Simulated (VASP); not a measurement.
Set up this calculation in VASP 6.6.1, as the native input.

```yaml
Task: relaxation of shape and atoms at fixed volume
Functional: PBE
Potentials_or_basis: VASP PAW PBE potentials, release 64 (Ra_sv, Pt, Sb)
Cutoff: 600 eV
k_mesh: 4 × 4 × 4
Occupations: gaussian, width 0.05 eV
Spin: no spin polarisation
Dipole_correction: no
Further_INCAR_settings: ALGO = Normal; EDIFF = 1e-06; IBRION = 2; EDIFFG = -0.04; NSW = 60; ISIF = 4
```

The structure of RaSbPt lies in POSCAR:

```
RaSbPt
1.0
    4.6202727665      0.0000000000      0.0000000000
   -2.3101363833      4.0012735882      0.0000000000
    0.0000000000      0.0000000000      5.4238895379
Ra Pt Sb
1 1 1
Direct
    0.0000000000      0.0000000000      0.0000000000
    0.3333333333      0.6666666667      0.5000000000
    0.6666666667      0.3333333333      0.5000000000
```

These files were run (other wordings do the same):

INCAR

```
SYSTEM = RaSbPt
PREC = Accurate
ENCUT = 600
EDIFF = 1E-6
ISMEAR = 0
SIGMA = 0.05
LREAL = .FALSE.
LASPH = .TRUE.
NELM = 100
ALGO = Normal
ISIF = 4
LWAVE = .FALSE.
LCHARG = .FALSE.
GGA = PE
IBRION = 2
NSW = 60
EDIFFG = -0.04
```

KPOINTS

```
regular mesh
0
G
  4 4 4
  0 0 0
```

Potentials or basis: VASP PAW PBE potentials, release 64 (Ra_sv, Pt, Sb).

Launch:

```console
$ cat potpaw_PBE.64/Ra_sv/POTCAR potpaw_PBE.64/Pt/POTCAR potpaw_PBE.64/Sb/POTCAR > POTCAR
$ mpirun -np 1 vasp_std > vasp.out
```

It gave:

| Quantity | Value |
| --- | --- |
| Energy gained by relaxing | 2.1 meV/atom |
| Ionic steps | 5 |
| Pressure after relaxing | -2.0 GPa |
| Band gap on the k mesh | zero (an odd number of electrons rules out a gap without spin polarisation) |

Caveat: the k points lie up to 0.39 Å⁻¹ apart in the final cell, too coarse for converged energies and pressures of a metal; spin-orbit coupling is left out, which moves the levels of the heavy elements.

Run time: 65 s on 1 thread of AMD EPYC 9R45 96-Core Processor (Zen 5), on a shared host, peak memory 0.27 GiB.
